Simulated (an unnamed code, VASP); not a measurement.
## Sr in VASP and in the unnamed code

```
Sr
1.0
     0.00000    2.90289    2.90289
     2.90289    0.00000    2.90289
     2.90289    2.90289    0.00000
Sr
1
Direct
  0.00000 0.00000 0.00000
```

Alike in both runs: task single point; functional LDA; k mesh 9 × 9 × 9; no spin polarisation.

|  | VASP | unnamed code |
| --- | --- | --- |
| version | VASP 6.6.1 | unnamed code |
| potentials or method | VASP PAW LDA potentials, release 64 (Sr_sv), cutoff 500 eV | plane waves (420 eV) with PAW, scalar-relativistic |
| occupations | methfessel-paxton of order 1, width 0.2 eV | cold, width 0.2 eV |
| valence electrons in the cell | 10 | 10 |

```tsv
	VASP	unnamed code	unnamed code less VASP
pressure (GPa)	-0.1	-0.1	-0.01
```

LDA's correlation is that of Perdew and Zunger in VASP and of Perdew and Wang (1992) in the unnamed code.

Time and hardware:

- unnamed code: 0.63 s of wall time on 2 threads of an Arm Neoverse V1, started by `dft run input.yaml --threads 2 --pin off --max-ram 5120MiB --backend cpu --events-out ev --progress --plain --runs-dir out`.

Each time is that of a single run on a host shared with other jobs, which can slow it. A time includes anything else that the run computed. The unnamed code was a development build. These times show the scale of the cost.
